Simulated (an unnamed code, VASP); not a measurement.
# Ga2SbP in VASP and in the unnamed code

```
P Ga Sb
1.0
     4.18088    0.00000    0.00000
     0.00000    4.18088    0.00000
     0.00000    0.00000    5.93213
P Ga Sb
1 2 1
Direct
  0.00000 0.00000 0.00000
  0.00000 0.50000 0.77642
  0.50000 0.00000 0.22358
  0.50000 0.50000 0.50000
```

Alike in both runs: task single point; functional PBE; k mesh 6 × 6 × 4; occupations fermi-dirac, width 0.02 eV; no spin polarisation.

|  | VASP | unnamed code |
| --- | --- | --- |
| version | VASP 6.6.1 | unnamed code |
| potentials or method | VASP PAW PBE potentials, release 64 (P, Ga_d, Sb) | plane waves, PAW |
| plane-wave cutoff (eV) | 520 | 420 |
| valence electrons in the cell | 36 | 46 |

|  | VASP | unnamed code | unnamed code less VASP |
| --- | --- | --- | --- |
| pressure (GPa) | -1.5 | -1.5 | -0.06 |
| rms of the force components (eV/Å) | 0.009 | 0.011 | +0.0019 |

VASP's potentials hold 36 valence electrons a cell and the unnamed code's 46, so a difference there can come from the potentials and not from the codes.

Neither program's run includes spin-orbit coupling.

How long it took:

- unnamed code: 3.9 s of wall time on 2 threads of an Arm Neoverse V2, started by `dft run input.yaml --threads 2 --pin off --max-ram 2764MiB --backend cpu --events-out ev --progress --plain --runs-dir out`.

Each time is that of a single run on a host shared with other jobs, which can slow it. A run may also have computed things that aren't shown. The unnamed code was a development build.
